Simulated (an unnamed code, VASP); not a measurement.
## Two plane-wave programs on PbSe2

POSCAR

```
PbSe2
1.0
    6.5560596284      0.0000000000      0.0000000000
    0.0000000000      6.5560596284      0.0000000000
    0.0000000000      0.0000000000      4.1934770081
Pb Se
2 4
Direct
    0.0000000000      0.0000000000      0.0000000000
    0.5000000000      0.5000000000      0.5000000000
    0.3034964799      0.3034964799      0.0000000000
    0.1965035201      0.8034964799      0.5000000000
    0.8034964799      0.1965035201      0.5000000000
    0.6965035201      0.6965035201      0.0000000000
```

Contents of INCAR.step1:

```
SYSTEM = PbSe2
  ALGO = Normal
  EDIFF = 1E-5
  ENCUT = 550
  GGA = PE
  GGA_COMPAT = .FALSE.
  ISMEAR = -1
  LASPH = .TRUE.
  LCHARG = .FALSE.
  LREAL = .FALSE.
  LWAVE = .TRUE.
  NBANDS = 35
  NELM = 120
  PREC = Accurate
  SIGMA = 0.02
```

The input INCAR.step2:

```
SYSTEM = PbSe2
  ALGO = Normal
  EDIFF = 1E-6
  ENCUT = 550
  GGA_COMPAT = .FALSE.
  ISIF = 2
  ISMEAR = -1
  ISTART = 1
  LASPH = .TRUE.
  LCHARG = .FALSE.
  LMIXTAU = .TRUE.
  LREAL = .FALSE.
  LWAVE = .FALSE.
  METAGGA = R2SCAN
  NBANDS = 35
  NELM = 120
  PREC = Accurate
  SIGMA = 0.02
```

The input KPOINTS:

```
k-points
0
G
  4 4 6
  0 0 0
```

Input for the unnamed code:

```yaml
crystal:
  lattice:
    - [6.5560596284, 0.0, 0.0]
    - [0.0, 6.5560596284, 0.0]
    - [0.0, 0.0, 4.1934770081]
  atoms:
    - { symbol: Pb, position: [0.0, 0.0, 0.0] }
    - { symbol: Pb, position: [0.5, 0.5, 0.5] }
    - { symbol: Se, position: [0.3034964799, 0.3034964799, 0.0] }
    - { symbol: Se, position: [0.1965035201, 0.8034964799, 0.5] }
    - { symbol: Se, position: [0.8034964799, 0.1965035201, 0.5] }
    - { symbol: Se, position: [0.6965035201, 0.6965035201, 0.0] }
kpoints:
  mp_grid: { grid: [4, 4, 6] }
hamiltonian:
  xc: r2scan
scf:
  occupations: { method: fermi_dirac, width: 0.02 }
  n_extra_bands: 5
output:
  forces: true
  stress: true
  eigenvalues: true
```

Alike in both runs: task single point; functional r2SCAN; k mesh 4 × 4 × 6; occupations fermi-dirac, width 0.02 eV; no spin polarisation.

```csv
,VASP,unnamed code
version,VASP 6.6.1,unnamed code
potentials or method,"VASP PAW PBE potentials, release 64 (Pb_d, Se)","plane waves, PAW"
plane-wave cutoff (eV),550,500
valence electrons in the cell,52,92
```

VASP gave:

- pressure (GPa): 1.6
- traceless stress, the component that is largest in VASP (GPa): 0.18
- rms of the force components (eV/Å): 0.028

Problem. Which values does the unnamed code return?

Solution. Pressure (GPa): 1.5; traceless stress, the component that is largest in VASP (GPa): 0.17; rms of the force components (eV/Å): 0.027.

VASP's potentials were made for PBE, not for r2SCAN. Atom by atom the forces differ by 0.002 eV/Å (rms over components). With one functional, cell and mesh, what is left measures potentials, basis and numerics. VASP's potentials hold 52 valence electrons a cell and the unnamed code's 92, so a difference there can come from the potentials and not from the codes.

Spin-orbit coupling is off throughout.

Run times:

- unnamed code: 14 s of wall time on 2 threads of an Arm Neoverse V1, started by `dft run input.yaml --threads 2 --pin off --max-ram 3686MiB --backend cpu --events-out ev --progress --plain --runs-dir out`.

Each run was timed once on a host shared with other jobs, which can slow it. A run may also have computed things that aren't shown. The unnamed code was a development build.
